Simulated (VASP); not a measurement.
# LiBiSe2 (R-3m) in VASP: a series of runs

Aim: see how the results for LiBiSe2 move with the level of theory and the settings. Levels: PBE, PBEsol, r2SCAN. Tasks: relaxation of cell and atoms, single point.

Everything below comes from runs of VASP 6.6.1. Logs are shortened: lines on timing, memory, paths and dates and some standing lists are left out, and cuts for length are marked.

## (1) The cell of the first run

The structure is trigonal, space group R-3m (No. 166). The conventional cell has a = 3.761 Å, b = 3.761 Å, c = 18.425 Å, α = 90.00°, β = 90.00°, γ = 120.00°. Within 3.5 Å of Li (site symmetry -3m) lie 6 Se at 2.66 Å. Within 3.5 Å of Bi (site symmetry -3m) lie 6 Se at 2.66 Å. Within 3.5 Å of Se (site symmetry 3m) lie 3 Li at 2.66 Å and 3 Bi at 2.66 Å.

## (2) Relaxation of cell and atoms, PBE

Input file INCAR:

```
  PREC = Accurate
  ENCUT = 600
  EDIFF = 1E-7
  ISMEAR = -1
  SIGMA = 0.02
  LREAL = False
  LASPH = True
  NELM = 80
  ALGO = Normal
  ISIF = 3
  LWAVE = False
  LCHARG = False
  GGA = PE
  IBRION = 2
  NSW = 80
  EDIFFG = -0.005
```

Input file KPOINTS:

```
regular mesh
0
Gamma
  8 8 8
```

Input file POSCAR:

```
LiBiSe2
1.0
    1.8805398780      1.0857302048      6.1418175226
   -1.8805398780      1.0857302048      6.1418175226
    0.0000000000     -2.1714604095      6.1418175226
Li Bi Se
1 1 2
Direct
    1.0000000000      0.0000000000      0.0000000000
    0.5000000000      0.5000000000      0.5000000000
    0.2500000000      0.2500000000      0.2500000000
    0.7500000000      0.7500000000      0.7500000000
```

Potentials or basis: VASP PAW PBE potentials, release 64 (Li_sv, Bi_d, Se).

Launch:

```
$ cat potpaw_PBE.64/Li_sv/POTCAR potpaw_PBE.64/Bi_d/POTCAR potpaw_PBE.64/Se/POTCAR > POTCAR
$ mpirun -np 1 vasp_std > vasp.out
```

OUTCAR:

```text
PREC = Accurate
   ENCUT = 600
   EDIFF = 1E-7
   ISMEAR = -1
   LREAL = False
   LASPH = True
   NELM = 80
   ISIF = 3
   GGA = PE
   IBRION = 2
   NSW = 80
   EDIFFG = -0.005

 ion  position               nearest neighbor table
   1  0.000  0.000  0.000-   4 2.66   3 2.66   4 2.66   4 2.66   3 2.66   3 2.66
   2  0.500  0.500  0.500-   3 2.66   4 2.66   3 2.66   3 2.66   4 2.66   4 2.66
   3  0.250  0.250  0.250-   1 2.66   2 2.66   1 2.66   1 2.66   2 2.66   2 2.66
   4  0.750  0.750  0.750-   2 2.66   1 2.66   2 2.66   2 2.66   1 2.66   1 2.66

  LATTYP: Found a trigonal (rhomboedric) cell.
 ALAT       =     6.5143812286
 COS(alpha) =     0.8333333333

  Lattice vectors:

 A1 = (   1.8805398780,   1.0857302048,   6.1418175226)
 A2 = (  -1.8805398780,   1.0857302048,   6.1418175226)
 A3 = (   0.0000000000,  -2.1714604095,   6.1418175226)

Analysis of symmetry for initial positions (statically):
=====================================================================
 Subroutine PRICEL returns:
 Original cell was already a primitive cell.

 Routine SETGRP: Setting up the symmetry group for a
 trigonal (rhombohedral) supercell.

 Subroutine GETGRP returns: Found 12 space group operations
 (whereof 12 operations were pure point group operations)
 out of a pool of 12 trial point group operations.

The static configuration has the point symmetry D_3d.

Analysis of symmetry for dynamics (positions and initial velocities):
=====================================================================
 Subroutine PRICEL returns:
 Original cell was already a primitive cell.

 Routine SETGRP: Setting up the symmetry group for a
 trigonal (rhombohedral) supercell.

 Subroutine GETGRP returns: Found 12 space group operations
 (whereof 12 operations were pure point group operations)
 out of a pool of 12 trial point group operations.

The dynamic configuration has the point symmetry D_3d.

 Subroutine INISYM returns: Found 12 space group operations
 (whereof 12 operations are pure point group operations),
 and found     1 'primitive' translations

----------------------------------------------------------------------------------------

                                     Primitive cell

  volume of cell :      75.2407

  direct lattice vectors                    reciprocal lattice vectors
     1.880539878  1.085730205  6.141817523     0.265881094  0.153506521  0.054272751
    -1.880539878  1.085730205  6.141817523    -0.265881094  0.153506521  0.054272751
     0.000000000 -2.171460409  6.141817523     0.000000000 -0.307013042  0.054272751

  length of vectors
     6.514381229  6.514381229  6.514381229     0.311773218  0.311773218  0.311773218

  position of ions in fractional coordinates (direct lattice)
     0.000000000  0.000000000  0.000000000
     0.500000000  0.500000000  0.500000000
     0.250000000  0.250000000  0.250000000
     0.750000000  0.750000000  0.750000000

  ion indices of the primitive-cell ions
   primitive index   ion index
                 1           1
                 2           2
                 3           3
                 4           4

----------------------------------------------------------------------------------------

 KPOINTS: regular mesh

Automatic generation of k-mesh.
 Grid dimensions read from file:
 generate k-points for:    8    8    8

 Generating k-lattice:

  Cartesian coordinates                     Fractional coordinates (reciprocal lattice)
     0.033235137  0.019188315  0.006784094     0.125000000  0.000000000  0.000000000
    -0.033235137  0.019188315  0.006784094     0.000000000  0.125000000  0.000000000
     0.000000000 -0.038376630  0.006784094     0.000000000  0.000000000  0.125000000

  Length of vectors
     0.038971652  0.038971652  0.038971652

  Shift w.r.t. Gamma in fractional coordinates (k-lattice)
     0.000000000  0.000000000  0.000000000

 Subroutine IBZKPT returns following result:
 ===========================================

 Found     65 irreducible k-points:

 Following reciprocal coordinates:
            Coordinates               Weight
  0.000000  0.000000  0.000000      1.000000
  0.125000  0.000000  0.000000      6.000000
  0.250000  0.000000  0.000000      6.000000
  0.375000  0.000000  0.000000      6.000000
  0.500000  0.000000  0.000000      3.000000
  0.125000  0.125000  0.000000      6.000000
[... 16 lines left out ...]
  0.250000  0.125000  0.125000      6.000000
  0.375000  0.125000  0.125000      6.000000
 [... further k-points ...]
   k-points           NKPTS =     65   k-points in BZ     NKDIM =     65   number of bands    NBANDS=     19
   number of dos      NEDOS =    301   number of ions     NIONS =      4
   total plane-waves  NPLWV = 157464
   dimension x,y,z NGX =    54 NGY =   54 NGZ =   54
   dimension x,y,z NGXF=   108 NGYF=  108 NGZF=  108
   ions per type =               1   1   2
   NGX,Y,Z   is equivalent  to a cutoff of  13.78, 13.78, 13.78 a.u.
   NGXF,Y,Z  is equivalent  to a cutoff of  27.56, 27.56, 27.56 a.u.
 SYSTEM =  unknown system
   PREC   = accura    normal or accurate (medium, high low for compatibility)
   ISTART =      0    job   : 0-new  1-cont  2-samecut
   ICHARG =      2    charge: 1-file 2-atom 10-const
   ISPIN  =      1    spin polarized calculation?
   LNONCOLLINEAR =      F non collinear calculations
   LSORBIT =      F    spin-orbit coupling
   LASPH  =      T    aspherical Exc in radial PAW
   ENCUT  =  600.0 eV  44.10 Ry    6.64 a.u.  13.01 13.01 13.01*2*pi/ulx,y,z
   NELM   =     80;   NELMIN=  2; NELMDL= -5     # of ELM steps
   EDIFF  = 0.1E-06   stopping-criterion for ELM
   LREAL  =      F    real-space projection
   EDIFFG = -.5E-02   stopping-criterion for IOM
   NSW    =     80    number of steps for IOM
   IBRION =      2    ionic relax: 0-MD 1-quasi-New 2-CG
   NFREE  =      1    steps in history (QN), initial steepest desc. (CG)
   ISIF   =      3    stress and relaxation
   ISYM   =      2    0-nonsym 1-usesym 2-fastsym
   POTIM  = 0.5000    time-step for ionic-motion
   TEBEG  =    0.0;   TEEND  =   0.0 temperature during run
   PSTRESS=    0.0 pullay stress
   NELECT =      30.0000    total number of electrons
   NUPDOWN=      -1.0000    fix difference up-down
   EMIN   =  10.00;   EMAX   =-10.00  energy-range for DOS
   EFERMI =   0.00;   METHOD = LEGACY
   ISMEAR =    -1;   SIGMA  =   0.02  broadening in eV -4-tet -1-fermi 0-gaus
   EFERMI_NEDOS =   21; number of points for ismear=-14 and -15
   IALGO  =     38    algorithm
   IMIX   =      4    mixing-type and parameters
     AMIX     =   0.40;   BMIX     =  1.00
     AMIX_MAG =   1.60;   BMIX_MAG =  1.00
  volume/ion in A,a.u.               =      18.81       126.94
  Fermi-wavevector in a.u.,A,eV,Ry     =   1.204937  2.277001 19.753937  1.451873
  Thomas-Fermi vector in A             =   2.340648
   LORBIT       =      0    0 simple, 1 ext, 2 COOP (PROOUT), +10 PAW based schemes
   GGA     = PE    functional components
   LHFCALC =     F    Hartree Fock is set to
   AEXX    =    0.0000 exact exchange contribution
   IVDW    =     0    specifies the selected vdW correction
   LEPSILON=     F    determine dielectric tensor
   LRPA    =     F    only Hartree local field effects (RPA)
 conjugate gradient relaxation of ions
 non-spin polarized calculation
  energy-cutoff  :      600.00
  volume of cell :       75.24
 maximum number of plane-waves:      2547
 NGX is ok and might be reduce to    54

--------------------------------------- Ionic step        1  -------------------------------------------

 number of electron      30.0000002 magnetization

 Free energy of the ion-electron system (eV)
  ---------------------------------------------------
  ext. energy  EPLUGINS =         0.00000000
  ---------------------------------------------------
  free energy    TOTEN  =       -13.76212890 eV

  energy without entropy =      -13.76212890  energy(sigma->0) =      -13.76212890

 E-fermi :   7.5514     XC(G=0): -10.3707

 val. band max:        7.1335923930   @ k =   0.5000   0.3750   0.3750
 cond. band min:       7.9908040432   @ k =   0.0000   0.0000   0.0000
 fundamental gap:      0.8572116502
 Fermi energy:         7.5513875349

 k-point     1 :       0.0000    0.0000    0.0000
  band No.  band energies     occupation
      1     -39.0151      2.00000
      2     -16.2247      2.00000
      3     -16.2247      2.00000
      4     -16.1788      2.00000
      5     -16.1429      2.00000
      6     -16.1429      2.00000
[... 11 lines left out ...]
     18       9.3194      0.00000
     19      13.6608      0.00000
[... 489 lines left out ...]
      3     -16.2031      2.00000
      4     -16.1674      2.00000
      5     -16.1429      2.00000
      6     -16.1274      2.00000
[... 11 lines left out ...]
     18      11.0546      0.00000
     19      11.7763      0.00000

 [... further k-points ...]

------------------------ aborting loop because EDIFF is reached ----------------------------------------

  FORCE on cell =-STRESS in cart. coord.  units (eV):
  Direction    XX          YY          ZZ          XY          YZ          ZX
  --------------------------------------------------------------------------------------
  -------------------------------------------------------------------------------------
  Total       14.2673096     14.2673096     13.3049005      0.0000000      0.0000000      0.0000000
  in kB      303.8085843    303.8085843    283.3150108      0.0000000      0.0000000      0.0000000
  external PRESSURE =     296.9773931 kB  Pullay stress =       0.0000000 kB
[... 251 lines left out ...]
  energy  without entropy=      -15.7014342467  energy(sigma->0) =      -15.70143425

--------------------------------------- Ionic step        8  -------------------------------------------

 number of electron      29.9999996 magnetization

 Free energy of the ion-electron system (eV)
  ---------------------------------------------------
  ext. energy  EPLUGINS =         0.00000000
  ---------------------------------------------------
  free energy    TOTEN  =       -15.70145343 eV

  energy without entropy =      -15.70145343  energy(sigma->0) =      -15.70145343

 E-fermi :   4.2981     XC(G=0):  -9.2041

 val. band max:        3.8579062716   @ k =   0.5000   0.5000   0.5000
 cond. band min:       4.8724106081   @ k =   0.5000   0.5000   0.5000
 fundamental gap:      1.0145043365
 Fermi energy:         4.2981349546

 k-point     1 :       0.0000    0.0000    0.0000
  band No.  band energies     occupation
      1     -42.0775      2.00000
      2     -19.0177      2.00000
      3     -19.0177      2.00000
      4     -19.0128      2.00000
      5     -18.9994      2.00000
      6     -18.9994      2.00000
[... 11 lines left out ...]
     18       6.0251      0.00000
     19       9.5102      0.00000
[... 489 lines left out ...]
      3     -19.0082      2.00000
      4     -19.0048      2.00000
      5     -19.0037      2.00000
      6     -19.0010      2.00000
[... 11 lines left out ...]
     18       6.8975      0.00000
     19       9.2683      0.00000

 [... further k-points ...]

------------------------ aborting loop because EDIFF is reached ----------------------------------------

  FORCE on cell =-STRESS in cart. coord.  units (eV):
  Direction    XX          YY          ZZ          XY          YZ          ZX
  --------------------------------------------------------------------------------------
  -------------------------------------------------------------------------------------
  Total        0.0019003      0.0019003     -0.0115466      0.0000000     -0.0000000      0.0000000
  in kB        0.0309682      0.0309682     -0.1881676      0.0000000     -0.0000000      0.0000000
  external PRESSURE =      -0.0420770 kB  Pullay stress =       0.0000000 kB
[... 19 lines left out ...]
  FREE ENERGIE OF THE ION-ELECTRON SYSTEM (eV)
  ---------------------------------------------------
  free  energy   TOTEN  =       -15.7014534310 eV

  energy  without entropy=      -15.7014534310  energy(sigma->0) =      -15.70145343

 reached required accuracy - stopping structural energy minimisation
```

Run time: 15 min. Hardware: 1 thread of Intel Xeon 6975P-C (Granite Rapids), shared host; peak memory 0.51 GiB.

What came out:

```yaml
Free_energy: -15.7015 eV
Relaxed_volume: 24.58 Å³/atom
Relaxed_cell: a = 7.044 Å, b = 7.044 Å, c = 7.044 Å, α = 34.17°, β = 34.17°, γ = 34.17°
Space_group_after_relaxing_to_0.1_Å: R-3m (No. 166)
Energy_gained_by_relaxing: 484.8 meV/atom
Ionic_steps: 8
Pressure_after_relaxing: 0.0 GPa
Largest_force_after_relaxing: 0.003 eV/Å
Band_gap_on_the_k_mesh: 1.01 eV
```

Forces in eV/Å, atoms in the order of the input:
```
Li   0.000  0.000  0.000
Bi   0.000  0.000  0.000
Se   0.000  0.000  0.003
Se   0.000  0.000 -0.003
```

Step by step:
```tsv
step	energy change (eV)	largest force (eV/Å)	pressure (GPa)	volume (Å³)
1	0.0000	3.3388	29.70	75.24
2	-1.2374	1.0863	-7.37	119.95
3	-1.9364	0.0793	-0.18	98.39
4	-1.9366	0.0402	0.13	97.89
5	-1.9382	0.0194	0.11	97.98
6	-1.9393	0.0164	0.10	98.14
7	-1.9393	0.0042	-0.06	98.41
8	-1.9393	0.0031	0.00	98.32
```

Final structure:
```cif
data_structure
_symmetry_space_group_name_H-M 'P 1'
_symmetry_Int_Tables_number 1
_cell_length_a 7.0438
_cell_length_b 7.0438
_cell_length_c 7.0438
_cell_angle_alpha 34.174
_cell_angle_beta 34.174
_cell_angle_gamma 34.174
_cell_volume 98.32
loop_
_atom_site_label
_atom_site_type_symbol
_atom_site_fract_x
_atom_site_fract_y
_atom_site_fract_z
_atom_site_occupancy
Li1 Li 0.00000 0.00000 0.00000 1
Bi1 Bi 0.50000 0.50000 0.50000 1
Se1 Se 0.25503 0.25503 0.25503 1
Se2 Se 0.74497 0.74497 0.74497 1
```

Caveat: the cutoff is under 1.25 times the usual one of these potentials, so pressure, stress and relaxed cells hold a basis-set (Pulay) error; the volume moved by over 15 % at a fixed basis, so the end points are rough; spin-orbit coupling is left out, which moves the levels of the heavy elements. A k mesh can miss the band edges.

## (3) Single point, PBEsol

This run uses another cell than the first one, of 23.38 Å³/atom.

Input file INCAR:

```
SYSTEM = LiBiSe2
ALGO     = Normal         ! electronic algorithm
EDIFF    = 1E-6           ! SCF threshold, eV
ENCUT    = 520            ! plane-wave cutoff, eV
GGA      = PS             ! functional
ISIF     = 2              ! what is computed and relaxed
ISMEAR   = -1             ! smearing method
LASPH    = .TRUE.         ! aspherical terms in the spheres
LCHARG   = .TRUE.         ! write CHGCAR
LELF     = .TRUE.         ! ELF
LREAL    = .FALSE.        ! projectors in reciprocal space
LVHAR    = .TRUE.       
LWAVE    = .FALSE.        ! write WAVECAR
NBANDS   = 23             ! bands
NELM     = 100            ! most SCF steps
PREC     = Accurate       ! precision mode
SIGMA    = 0.02           ! smearing width, eV
```

Input file KPOINTS:

```
k-points
0
G
  6 6 6
  0 0 0
```

Input file POSCAR:

```
LiBiSe2
1.0
    2.0403072695      1.1779719513      6.4859331043
   -2.0403072695      1.1779719513      6.4859331043
    0.0000000000     -2.3559439025      6.4859331043
Li Bi Se
1 1 2
Direct
    1.0000000000      0.0000000000      0.0000000000
    0.5000000000      0.5000000000      0.5000000000
    0.2561707975      0.2561707975      0.2561707975
    0.7438292025      0.7438292025      0.7438292025
```

Potentials or basis: VASP PAW PBE potentials, release 64 (Li_sv, Bi_d, Se).

Launch:

```
$ cat potpaw_PBE.64/Li_sv/POTCAR potpaw_PBE.64/Bi_d/POTCAR potpaw_PBE.64/Se/POTCAR > POTCAR
$ mpirun -np 1 vasp_std > vasp.out
```

Wall time 2.5 min (1 thread of Intel Xeon Platinum 8488C (Sapphire Rapids), shared host); peak memory 0.42 GiB.

The run converged. Its results:

```yaml
Free_energy: -16.8923 eV
Largest_force: 0.007 eV/Å
Band_gap_on_the_k_mesh: 0.89 eV
```

Forces on the atoms (eV/Å):
```
Li   0.000  0.000  0.000
Bi   0.000  0.000  0.000
Se   0.000  0.000  0.007
Se   0.000  0.000 -0.007
```

Levels at points of the mesh, in eV from the valence-band top:
| k point | band 11 | band 12 | band 13 | band 14 | band 15 | band 16 | band 17 | band 18 | band 19 | band 20 |
| --- | --- | --- | --- | --- | --- | --- | --- | --- | --- | --- |
| (0.00, 0.00, 0.00) | -1.41 | -1.41 | -1.39 | -1.08 | -1.08 | 1.25 | 2.04 | 2.04 | 5.73 | 7.03 |
| (0.50, 0.00, 0.00) | -3.57 | -2.81 | -2.76 | -1.71 | -1.17 | 1.79 | 3.45 | 3.79 | 5.01 | 6.90 |
| (0.50, 0.50, 0.00) | -3.13 | -3.01 | -2.31 | -0.98 | -0.92 | 1.34 | 2.40 | 2.81 | 3.85 | 7.10 |
| (0.50, 0.50, 0.50) | -1.61 | -1.61 | -0.89 | -0.89 | 0.00 | 0.89 | 2.24 | 2.24 | 4.75 | 6.36 |

Caveat: the cutoff is under 1.25 times the usual one of these potentials, so pressure, stress and relaxed cells hold a basis-set (Pulay) error; the PAW data sets were made with another functional, which shifts forces and pressure a little; spin-orbit coupling is left out, which moves the levels of the heavy elements. A k mesh can miss the band edges.

(Continued in part 2 of 2.)
